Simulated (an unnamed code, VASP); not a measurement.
## One calculation of BaIr2, two programs

```
Ba Ir
1.0
     4.26387    0.00000    0.00000
    -2.13194    3.69262    0.00000
     0.00000    0.00000    4.99165
Ba Ir
1 2
Direct
  0.00000 0.00000 0.00000
  0.66667 0.33333 0.50000
  0.33333 0.66667 0.50000
```

Alike in both runs: task single point; functional PBE; k mesh 6 × 6 × 4; occupations gaussian, width 0.1 eV; collinear spin.

```csv
,VASP,unnamed code
version,VASP 6.6.1,unnamed code
potentials or method,"VASP PAW PBE potentials, release 64 (Ba_sv, Ir)","scalar-relativistic, plane waves, PAW"
plane-wave cutoff (eV),520,420
valence electrons in the cell,28,44
```

|  | VASP | unnamed code | unnamed code less VASP |
| --- | --- | --- | --- |
| gap on the k mesh at the Fermi level (eV) | none | none | - |
| pressure (GPa) | 0.6 | 0.1 | -0.50 |
| traceless stress, the component that is largest in VASP (GPa) | -0.22 | -0.38 | -0.164 |
| net moment per atom (μB) | 0.12 | 0.12 | +0.001 |
| size of the moment on the site where the two differ most (μB) | 0.17 | 0.15 | -0.020 |

Site moments also hang on the region over which each program counts them. A gap of «none» marks a metal or a gap that the smearing closes. VASP's potentials hold 28 valence electrons a cell and the unnamed code's 44, so a difference there can come from the potentials and not from the codes.

Neither program's run includes spin-orbit coupling.

Cost of the runs:

- unnamed code: 11 s of wall time on 1 thread of an Arm Neoverse V1, started by `dft run input.yaml --threads 1 --pin off --max-ram 3072MiB --backend cpu --events-out ev --progress --plain --runs-dir out`.

Each time is that of a single run on a host shared with other jobs, which can slow it. A run may also have computed things that aren't shown. The unnamed code was a development build.
